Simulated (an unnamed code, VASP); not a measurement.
Given: the input of a run of the unnamed code on Co.

Contents of input.yaml:

```yaml
crystal:
  lattice:
    - [2.4705617809, 0.0, 0.0]
    - [-1.2352808905, 2.1395692639, 0.0]
    - [0.0, 0.0, 8.0882338]
  atoms:
    - { symbol: Co, position: [0.6666666667, 0.3333333333, 0.75], spin: 2.0 }
    - { symbol: Co, position: [0.0, 0.0, 0.5], spin: 2.0 }
    - { symbol: Co, position: [0.3333333333, 0.6666666667, 0.25], spin: 2.0 }
    - { symbol: Co, position: [0.0, 0.0, 0.0], spin: 2.0 }
hamiltonian:
  xc: r2scan
  pseudopotentials: { kind: paw }
magnetization:
  spin_polarized: true
kpoints:
  mp_grid: { grid: [12, 12, 4] }
scf:
  occupations: { method: fermi_dirac, width: 0.05 }
output:
  forces: true
  stress: true
  eigenvalues: true
```

Potentials or basis: unnamed-code PAW.

The run is started by

```sh
$ dft run input.yaml --threads 2 --pin off --max-ram 5632MiB --backend cpu --events-out ev --progress --plain --runs-dir out
```

Problem. Set up the same calculation for VASP 6.6.1. Potentials there: VASP PAW PBE potentials, release 64 (Co).

Solution. As run (the cutoff follows the program's own potentials):

Contents of POSCAR:

```
Co
1.0
    2.4705617809      0.0000000000      0.0000000000
   -1.2352808905      2.1395692639      0.0000000000
    0.0000000000      0.0000000000      8.0882338000
Co
4
Direct
    0.6666666667      0.3333333333      0.7500000000
    0.0000000000      0.0000000000      0.5000000000
    0.3333333333      0.6666666667      0.2500000000
    0.0000000000      0.0000000000      0.0000000000
```

File INCAR.step1:

```
SYSTEM = Co
  ALGO = Normal
  EDIFF = 1E-4
  ENCUT = 520
  GGA = PE
  ISMEAR = -1
  ISPIN = 2
  LASPH = .TRUE.
  LCHARG = .FALSE.
  LMAXMIX = 4
  LREAL = .FALSE.
  LWAVE = .TRUE.
  MAGMOM = 2 2 2 2
  NBANDS = 30
  NELM = 150
  PREC = Accurate
  SIGMA = 0.05
```

Contents of INCAR.step2:

```
SYSTEM = Co
  ALGO = Normal
  EDIFF = 1E-7
  ENCUT = 520
  ISIF = 2
  ISMEAR = -1
  ISPIN = 2
  ISTART = 1
  LASPH = .TRUE.
  LCHARG = .FALSE.
  LMAXMIX = 4
  LMIXTAU = .TRUE.
  LORBIT = 11
  LREAL = .FALSE.
  LWAVE = .FALSE.
  MAGMOM = 2 2 2 2
  METAGGA = R2SCAN
  NBANDS = 30
  NELM = 150
  PREC = Accurate
  SIGMA = 0.05
```

The input KPOINTS:

```
k-points
0
G
  12 12 4
  0 0 0
```

Potentials or basis: VASP PAW PBE potentials, release 64 (Co).

Command:

```bash
$ cat potpaw_PBE.64/Co/POTCAR > POTCAR
$ cp INCAR.step1 INCAR
$ mpirun -np 1 vasp_std > vasp.out
$ cp INCAR.step2 INCAR
$ mpirun -np 1 vasp_std > vasp.out
```

Both were run:

|  | VASP | unnamed code | unnamed code less VASP |
| --- | --- | --- | --- |
| gap on the k mesh at the Fermi level (eV) | none | none | - |
| pressure (GPa) | -0.3 | -0.4 | -0.08 |
| traceless stress, the component that is largest in VASP (GPa) | -0.21 | -0.23 | -0.017 |
| net moment per atom (μB) | 1.76 | 1.77 | +0.003 |
| size of the moment on the site where the two differ most (μB) | 1.84 | 1.91 | +0.075 |

VASP's potentials were made for PBE, not for r2SCAN. Site moments also hang on the region over which each program counts them. A gap of «none» marks a metal or a gap that the smearing closes. VASP's potentials hold 36 valence electrons a cell and the unnamed code's 68, so a difference there can come from the potentials and not from the codes.

Noted on the unnamed code's run: the magnetic or orbital state may not be the lowest.

Time and hardware:

|  | unnamed code | VASP |
| --- | --- | --- |
| wall time | 40 s | not given |
| run on | 2 threads | 1 core |
| processor | Intel Xeon Platinum 8488C (Sapphire Rapids) | Intel Xeon 6975P-C (Granite Rapids) |
| launch command | `dft run input.yaml --threads 2 --pin off --max-ram 5632MiB --backend cpu --events-out ev --progress --plain --runs-dir out` | `mpirun -np 1 vasp_std > vasp.out` |

Each time is that of a single run on a host shared with other jobs, which can slow it. A run may also have computed things that aren't shown. The unnamed code was a development build. These times show the scale of the cost.
